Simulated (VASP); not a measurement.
# Al6SiAs8 (a cell with a defect) in VASP: a series of runs

Runs on Al6SiAs8 (a cell with a defect). Level: PBE. Tasks: single point.

Everything below comes from runs of VASP 6.6.1. Logs are shortened: lines on timing, memory, paths and dates and some standing lists are left out, and cuts for length are marked.

**1. The cell of the first run**

The cell holds a defect, 15 atoms: a = 8.005 Å, b = 6.932 Å, c = 6.578 Å, α = 90.00°, β = 90.00°, γ = 90.00°.

**2. Single point, PBE, collinear spin, zero start**

File INCAR:

```
ALGO     = Normal         # electronic algorithm
EDIFF    = 1E-6           # SCF threshold, eV
ENCUT    = 520            # plane-wave cutoff, eV
GGA      = PE             # functional
ISIF     = 2              # what is computed and relaxed
ISMEAR   = 0              # smearing method
ISPIN    = 2              # spin polarisation
LASPH    = T              # aspherical terms in the spheres
LCHARG   = F              # write CHGCAR
LORBIT   = 11             # projections on sites
LREAL    = Auto         
LWAVE    = F              # write WAVECAR
MAGMOM   = 0 0 0 0 0 0 0 0 0 0 0 0 0 0 0 # initial moments
NBANDS   = 48             # bands
NELECT   = 63.0         
NELM     = 150            # most SCF steps
PREC     = Accurate       # precision mode
SIGMA    = 0.02           # smearing width, eV
```

File KPOINTS:

```
k-points
0
Gamma
  2 2 2
```

File POSCAR:

```
Al6SiAs8
1.0
   -4.0023940000     -6.9323500000      0.0000000000
    6.0035910000     -3.4661750000      0.0000000000
    0.0000000000      0.0000000000      6.5778050000
Al Si As
6 1 8
Direct
    0.4874750388      0.3300928012      0.0065752937
    0.2534445236      0.8483717230      0.0044685119
    0.0099698481      0.3289451697      0.0132314655
    0.0134747259      0.6550071719      0.4939466889
    0.7516520709      0.8333785127     -0.0077420963
    0.7471152043      0.1810840230      0.4984475824
    0.4966213911      0.6621286287      0.4864157572
    0.4772511349      0.3324480430      0.3884934260
    0.4989633152      0.6658396248      0.8607889714
    0.2628597601      0.8541020410      0.3869708816
    0.2484699796      0.1684070010      0.8442244791
    0.0179178848      0.3147215449      0.3876708112
    0.0057289694      0.6657173336      0.8762725560
    0.7491808796      0.8326506681      0.3770957029
    0.7487882028      0.1728799331      0.8795199919
```

Potentials or basis: VASP PAW PBE potentials, release 64 (Al, Si, As).

Launch:

```bash
$ cat potpaw_PBE.64/Al/POTCAR potpaw_PBE.64/Si/POTCAR potpaw_PBE.64/As/POTCAR > POTCAR
$ mpirun -np 1 vasp_std > vasp.out
```

OUTCAR:

```text
EDIFF = 1E-6
   ENCUT = 520
   GGA = PE
   ISIF = 2
   ISMEAR = 0
   ISPIN = 2
   LASPH = T
   LORBIT = 11
   LREAL = Auto
   NELECT = 63.0
   NELM = 150
   PREC = Accurate

 ion  position               nearest neighbor table
   1  0.487  0.330  0.007-  11 2.46  15 2.50   8 2.51   9 2.52
   2  0.253  0.848  0.004-  11 2.46  13 2.50  10 2.52   9 2.52
   3  0.010  0.329  0.013-  12 2.47  11 2.47  13 2.50  15 2.51
   4  0.013  0.655  0.494-  12 2.46  13 2.52  10 2.53  14 2.57
   5  0.752  0.833  0.992-  13 2.46  15 2.47   9 2.49  14 2.53
   6  0.747  0.181  0.498-  12 2.47  15 2.51   8 2.51  14 2.54
   7  0.497  0.662  0.486-   8 2.38  10 2.39  14 2.45   9 2.46
   8  0.477  0.332  0.388-   7 2.38   6 2.51   1 2.51
   9  0.499  0.666  0.861-   7 2.46   5 2.49   1 2.52   2 2.52
  10  0.263  0.854  0.387-   7 2.39   2 2.52   4 2.53
  11  0.248  0.168  0.844-   2 2.46   1 2.46   3 2.47
  12  0.018  0.315  0.388-   4 2.46   3 2.47   6 2.47
  13  0.006  0.666  0.876-   5 2.46   2 2.50   3 2.50   4 2.52
  14  0.749  0.833  0.377-   7 2.45   5 2.53   6 2.54   4 2.57
  15  0.749  0.173  0.880-   5 2.47   1 2.50   6 2.51   3 2.51

  LATTYP: Found a simple orthorhombic cell.
 ALAT       =     6.5778050000
 B/A-ratio  =     1.0539001719
 C/A-ratio  =     1.2169391169

  Lattice vectors:

 A1 = (   0.0000000000,   0.0000000000,  -6.5778050000)
 A2 = (   6.0035910000,  -3.4661750000,   0.0000000000)
 A3 = (  -4.0023940000,  -6.9323500000,   0.0000000000)

Analysis of symmetry for initial positions (statically):
=====================================================================
 Subroutine PRICEL returns:
 Original cell was already a primitive cell.

 Routine SETGRP: Setting up the symmetry group for a
 simple orthorhombic supercell.

 Subroutine GETGRP returns: Found  1 space group operations
 (whereof  1 operations were pure point group operations)
 out of a pool of  8 trial point group operations.

The static configuration has the point symmetry C_1 .

Analysis of symmetry for dynamics (positions and initial velocities):
=====================================================================
 Subroutine PRICEL returns:
 Original cell was already a primitive cell.

 Routine SETGRP: Setting up the symmetry group for a
 simple orthorhombic supercell.

 Subroutine GETGRP returns: Found  1 space group operations
 (whereof  1 operations were pure point group operations)
 out of a pool of  8 trial point group operations.

The dynamic configuration has the point symmetry C_1 .

Analysis of structural, dynamic, and magnetic symmetry:
=====================================================================
 Subroutine PRICEL returns:
 Original cell was already a primitive cell.

 Routine SETGRP: Setting up the symmetry group for a
 simple orthorhombic supercell.

 Subroutine GETGRP returns: Found  1 space group operations
 (whereof  1 operations were pure point group operations)
 out of a pool of  8 trial point group operations.

The overall configuration has the point symmetry C_1 .

 Subroutine INISYM returns: Found  1 space group operations
 (whereof  1 operations are pure point group operations),
 and found     1 'primitive' translations

----------------------------------------------------------------------------------------

                                     Primitive cell

  volume of cell :     365.0155

  direct lattice vectors                    reciprocal lattice vectors
    -4.002394000 -6.932350000  0.000000000    -0.062462616 -0.108188421  0.000000000
     6.003591000 -3.466175000  0.000000000     0.124925232 -0.072125614  0.000000000
     0.000000000  0.000000000  6.577805000     0.000000000  0.000000000  0.152026398

  length of vectors
     8.004788208  6.932349820  6.577805000     0.124925229  0.144251232  0.152026398

  position of ions in fractional coordinates (direct lattice)
     0.487475039  0.330092801  0.006575294
     0.253444524  0.848371723  0.004468512
     0.009969848  0.328945170  0.013231465
     0.013474726  0.655007172  0.493946689
     0.751652071  0.833378513  0.992257904
[... 89 lines left out ...]
   ISIF   =      2    stress and relaxation
   ISYM   =      2    0-nonsym 1-usesym 2-fastsym
   POTIM  = 0.5000    time-step for ionic-motion
   TEBEG  =    0.0;   TEEND  =   0.0 temperature during run
   PSTRESS=    0.0 pullay stress
   NELECT =      63.0000    total number of electrons
   NUPDOWN=      -1.0000    fix difference up-down
   EMIN   =  10.00;   EMAX   =-10.00  energy-range for DOS
   EFERMI =   0.00;   METHOD = LEGACY
   ISMEAR =     0;   SIGMA  =   0.02  broadening in eV -4-tet -1-fermi 0-gaus
   EFERMI_NEDOS =   21; number of points for ismear=-14 and -15
   IALGO  =     38    algorithm
   IMIX   =      4    mixing-type and parameters
     AMIX     =   0.40;   BMIX     =  1.00
     AMIX_MAG =   1.60;   BMIX_MAG =  1.00
  volume/ion in A,a.u.               =      24.33       164.22
  Fermi-wavevector in a.u.,A,eV,Ry     =   0.911489  1.722464 11.303876  0.830811
  Thomas-Fermi vector in A             =   2.035774
   LORBIT       =     11    0 simple, 1 ext, 2 COOP (PROOUT), +10 PAW based schemes
   GGA     = PE    functional components
   LHFCALC =     F    Hartree Fock is set to
   AEXX    =    0.0000 exact exchange contribution
   IVDW    =     0    specifies the selected vdW correction
   LEPSILON=     F    determine dielectric tensor
   LRPA    =     F    only Hartree local field effects (RPA)
 spin polarized calculation
 Gauss-broadening in eV      SIGMA  =   0.02
  energy-cutoff  :      520.00
  volume of cell :      365.02
 maximum number of plane-waves:      9868
 NGX is ok and might be reduce to    60

 number of electron      63.0000001 magnetization       0.0000001

 number of electron      63.0000001 magnetization      -0.0000010

 Free energy of the ion-electron system (eV)
  ---------------------------------------------------
  ext. energy  EPLUGINS =         0.00000000
  ---------------------------------------------------
  free energy    TOTEN  =       -65.38330439 eV

  energy without entropy =      -65.38243761  energy(sigma->0) =      -65.38287100

 E-fermi :   3.7478     XC(G=0):  -8.9093

 val. band max:        3.7256914295   @ k =   0.5000   0.0000   0.0000
 cond. band min:       3.7696332145   @ k =   0.0000   0.0000   0.0000
 fundamental gap:      0.0439417850
 Fermi energy:         3.7477781276

 spin component 1

 k-point     1 :       0.0000    0.0000    0.0000
  band No.  band energies     occupation
      1      -8.6254      1.00000
      2      -7.3652      1.00000
      3      -7.1884      1.00000
      4      -7.0540      1.00000
      5      -6.9271      1.00000
      6      -6.4506      1.00000
[... 357 lines left out ...]
     42       7.3255      0.00000
     43       7.4247      0.00000
 Fermi energy:         3.7477781276

 spin component 2

 k-point     1 :       0.0000    0.0000    0.0000
  band No.  band energies     occupation
      1      -8.6254      1.00000
      2      -7.3652      1.00000
      3      -7.1884      1.00000
      4      -7.0540      1.00000
      5      -6.9271      1.00000
      6      -6.4506      1.00000
[... 357 lines left out ...]
     42       7.3255      0.00000
     43       7.4247      0.00000
 [bands above 43 left out]

------------------------ aborting loop because EDIFF is reached ----------------------------------------

  FORCE on cell =-STRESS in cart. coord.  units (eV):
  Direction    XX          YY          ZZ          XY          YZ          ZX
  --------------------------------------------------------------------------------------
  -------------------------------------------------------------------------------------
  Total        5.7655912      4.8348111      4.3945913     -0.3391839     -0.1063939      0.0193141
  in kB       25.3071428     21.2216321     19.2893575     -1.4887938     -0.4669991      0.0847760
  external PRESSURE =      21.9393774 kB  Pullay stress =       0.0000000 kB

 VOLUME and BASIS-vectors are now :
 -----------------------------------------------------------------------------
  energy-cutoff  :      520.00
  volume of cell :      365.02
      direct lattice vectors                 reciprocal lattice vectors
    -4.002394000 -6.932350000  0.000000000    -0.062462616 -0.108188421  0.000000000
     6.003591000 -3.466175000  0.000000000     0.124925232 -0.072125614  0.000000000
     0.000000000  0.000000000  6.577805000     0.000000000  0.000000000  0.152026398

 POSITION                                       TOTAL-FORCE (eV/Angst)
 -----------------------------------------------------------------------------------
      0.03068     -4.52351      0.04325         0.001092     -0.000781      0.001837
      4.07889     -4.69757      0.02939        -0.005278     -0.000449     -0.001983
      1.93495     -1.20930      0.08703         0.001120      0.000826      0.001209
      3.87846     -2.36378      3.24908         0.004262     -0.002694      0.000708
      1.99486     -8.09935      6.52688         0.001239      0.002083      0.001151
     -1.90310     -5.80693      3.27869         0.002332      0.006579      0.000355
      1.98748     -5.73781      3.19955         0.001038     -0.009577      0.006397
      0.08574     -4.46080      2.55543        -0.012406      0.022239      0.002242
      2.00038     -5.76690      5.66210         0.001621      0.005500      0.002957
      4.07561     -4.78270      2.54542         0.024197      0.000103      0.009564
      0.01657     -2.30621      5.55314         0.003596      0.004481     -0.015434
      1.81774     -1.21509      2.55002        -0.017004     -0.011195      0.013782
      3.97376     -2.34721      5.76395        -0.009466     -0.011187     -0.003265
      2.00038     -8.07970      2.48046         0.003743     -0.008111     -0.015426
     -1.95904     -5.79009      5.78531        -0.000086      0.002183     -0.004091
 -----------------------------------------------------------------------------------
    total drift:                                0.001262      0.022173      0.014715

  FREE ENERGIE OF THE ION-ELECTRON SYSTEM (eV)
  ---------------------------------------------------
  free  energy   TOTEN  =       -65.3833043905 eV

  energy  without entropy=      -65.3824376056  energy(sigma->0) =      -65.38287100

 total charge

# of ion       s       p       d       tot
------------------------------------------
    1        0.411   0.358   0.000   0.770
    2        0.412   0.358   0.000   0.770
    3        0.411   0.361   0.000   0.772
    4        0.410   0.349   0.000   0.759
    5        0.409   0.364   0.000   0.773
    6        0.414   0.354   0.000   0.768
    7        0.760   0.813   0.000   1.573
    8        1.251   1.519   0.030   2.799
    9        1.202   1.627   0.028   2.858
   10        1.246   1.531   0.028   2.805
   11        1.239   1.568   0.024   2.832
   12        1.238   1.559   0.024   2.820
   13        1.199   1.659   0.024   2.882
   14        1.207   1.603   0.028   2.838
   15        1.200   1.654   0.024   2.878
--------------------------------------------------
tot         13.008  15.678   0.210  28.896

 magnetization (x)

# of ion       s       p       d       tot
------------------------------------------
    1        0.000   0.000   0.000   0.000
    2       -0.000  -0.000   0.000  -0.000
    3       -0.000  -0.000   0.000  -0.000
    4       -0.000  -0.000   0.000  -0.000
    5        0.000  -0.000   0.000   0.000
    6        0.000   0.000   0.000   0.000
    7       -0.000  -0.000   0.000  -0.000
    8        0.000   0.000   0.000   0.000
    9       -0.000   0.000   0.000  -0.000
   10       -0.000   0.000  -0.000   0.000
   11        0.000   0.000   0.000   0.000
   12        0.000  -0.000   0.000  -0.000
   13        0.000   0.000   0.000   0.000
   14        0.000   0.000  -0.000   0.000
   15       -0.000  -0.000   0.000  -0.000
--------------------------------------------------
tot          0.000   0.000   0.000   0.000
```

Run time: 8.3 min. Hardware: 1 thread of AMD EPYC 7R43 (Zen 3), shared host; peak memory 0.55 GiB.

What came out:

```
Free energy                                           : -65.3833 eV
Largest force                                         : 0.026 eV/Å
Net moment                                            : 0.00 μB per cell
Valence electrons inside the program's atomic spheres : Al 0.77, 0.76 (each value once); Si 1.57; As 2.80, 2.86, 2.81, 2.83, 2.82, 2.88, 2.84 (each value once)
```

Forces in eV/Å, atoms in the order of the input:
```
Al   0.001 -0.001  0.002
Al  -0.005  0.000 -0.002
Al   0.001  0.001  0.001
Al   0.004 -0.003  0.001
Al   0.001  0.002  0.001
Al   0.002  0.007  0.000
Si   0.001 -0.010  0.006
As  -0.012  0.022  0.002
As   0.002  0.005  0.003
As   0.024  0.000  0.010
As   0.004  0.004 -0.015
As  -0.017 -0.011  0.014
As  -0.009 -0.011 -0.003
As   0.004 -0.008 -0.015
As   0.000  0.002 -0.004
```

Caveat: the k points lie up to 0.48 Å⁻¹ apart; the cell carries a net charge on a neutralising background, which shifts energy and pressure; the cell is charged against a uniform background, so pressure and absolute levels hang on convention; no moment was typed at the start, so none could form.

**3. Single point, PBE, collinear spin, zero start**

File INCAR:

```
SYSTEM = Al6SiAs8
ALGO = Normal
EDIFF = 1E-6
ENCUT = 520
GGA = PE
ISIF = 2
ISMEAR = 0
ISPIN = 2
LASPH = .True.
LCHARG = .False.
LORBIT = 11
LREAL = Auto
LWAVE = .False.
MAGMOM = 0 0 0 0 0 0 0 0 0 0 0 0 0 0 0
NBANDS = 48
NELECT = 63.0
NELM = 150
PREC = Accurate
SIGMA = 0.02
```

File KPOINTS:

```
k-points
0
Gamma
  2 2 2
  0 0 0
```

File POSCAR:

```
Al6SiAs8
1.0
   -4.0023940000     -6.9323500000      0.0000000000
    6.0035910000     -3.4661750000      0.0000000000
    0.0000000000      0.0000000000      6.5778050000
Al Si As
6 1 8
Direct
    0.4837891956      0.3468638976      0.0204910301
    0.2462580279      0.8777892520     -0.0162555746
    0.0105257651      0.3468641117      0.0216660421
    0.0030770297      0.6317090030      0.5061755403
    0.7458829493      0.8574810378     -0.0078853052
    0.7451757071      0.1748694705      0.5049669305
    0.5049372609      0.6862819042      0.4998659887
    0.4796316501      0.3378004662      0.4011383737
    0.4942606511      0.6886646449      0.8659035955
    0.2552838406      0.7508746868      0.3323409557
    0.2481544595      0.1983571033      0.8367151352
    0.0170075198      0.2953586937      0.3932775447
   -0.0031641744      0.6832177154      0.8794844177
    0.7570883234      0.8346156097      0.3752041905
    0.7473906956      0.1959713838      0.8846580280
```

Potentials or basis: VASP PAW PBE potentials, release 64 (Al, Si, As).

Launch:

```bash
$ cat potpaw_PBE.64/Al/POTCAR potpaw_PBE.64/Si/POTCAR potpaw_PBE.64/As/POTCAR > POTCAR
$ mpirun -np 1 vasp_std > vasp.out
```

It took 8.8 min on 1 thread of AMD EPYC 7R43 (Zen 3), shared host; peak memory 0.55 GiB.

Results (log left out):

- Free energy: -64.7778 eV
- Largest force: 1.178 eV/Å
- Net moment: 0.00 μB per cell
- Valence electrons inside the program's atomic spheres: Al 0.76, 0.77, 0.78 (each value once); Si 1.58; As 2.77, 2.87, 2.85, 2.84, 2.83, 2.89, 2.88 (each value once)

Forces on the atoms (eV/Å):
```
Al   0.128 -0.080 -0.037
Al  -0.113  0.024 -0.031
Al  -0.006 -0.002 -0.003
Al   0.062  0.041 -0.035
Al  -0.028 -0.020  0.044
Al   0.143 -0.036  0.051
Si  -1.057  0.463 -0.240
As   0.310 -0.315  0.029
As  -0.085  0.080  0.052
As   0.528 -0.172  0.073
As   0.013  0.000  0.000
As   0.088 -0.109  0.026
As  -0.076 -0.031  0.037
As   0.123  0.119  0.018
As  -0.031  0.040  0.018
```

Levels at points of the mesh, in eV from the Fermi level:
Spin up:
```csv
k point,band 29,band 30,band 31,band 32,band 33,band 34,band 35,band 36
"(0.00, 0.00, 0.00)",-0.66,-0.20,0.15,0.35,0.97,1.57,2.03,2.19
"(0.50, 0.00, 0.00)",-0.98,-0.74,-0.36,-0.04,1.79,1.84,2.57,2.83
"(0.00, 0.50, 0.00)",-1.03,-0.45,-0.01,0.12,1.43,1.50,1.94,2.28
"(0.50, 0.50, 0.00)",-1.26,-0.77,-0.50,-0.01,2.02,2.46,2.50,2.77
"(0.00, 0.00, 0.50)",-0.69,-0.65,-0.13,0.00,1.19,1.76,1.98,2.14
"(0.50, 0.00, 0.50)",-1.30,-1.03,-0.44,-0.21,1.68,2.16,2.43,2.83
"(0.00, 0.50, 0.50)",-1.17,-0.80,-0.45,-0.26,0.91,1.42,1.67,1.77
"(0.50, 0.50, 0.50)",-1.35,-1.11,-0.78,-0.23,1.70,2.36,2.43,2.54
```
Spin down:
```tsv
k point	band 29	band 30	band 31	band 32	band 33	band 34	band 35	band 36
(0.00, 0.00, 0.00)	-0.66	-0.20	0.15	0.35	0.97	1.57	2.03	2.19
(0.50, 0.00, 0.00)	-0.98	-0.74	-0.36	-0.04	1.79	1.84	2.57	2.83
(0.00, 0.50, 0.00)	-1.03	-0.45	-0.01	0.12	1.43	1.50	1.94	2.28
(0.50, 0.50, 0.00)	-1.26	-0.77	-0.50	-0.01	2.02	2.46	2.50	2.77
(0.00, 0.00, 0.50)	-0.69	-0.65	-0.13	0.00	1.19	1.76	1.98	2.14
(0.50, 0.00, 0.50)	-1.30	-1.03	-0.44	-0.21	1.68	2.16	2.43	2.83
(0.00, 0.50, 0.50)	-1.17	-0.80	-0.45	-0.26	0.91	1.42	1.67	1.77
(0.50, 0.50, 0.50)	-1.35	-1.11	-0.78	-0.23	1.70	2.36	2.43	2.54
```

Caveat: the k points lie up to 0.48 Å⁻¹ apart; the cell carries a net charge on a neutralising background, which shifts energy and pressure; the cell is charged against a uniform background, so pressure and absolute levels hang on convention; no moment was typed at the start, so none could form.
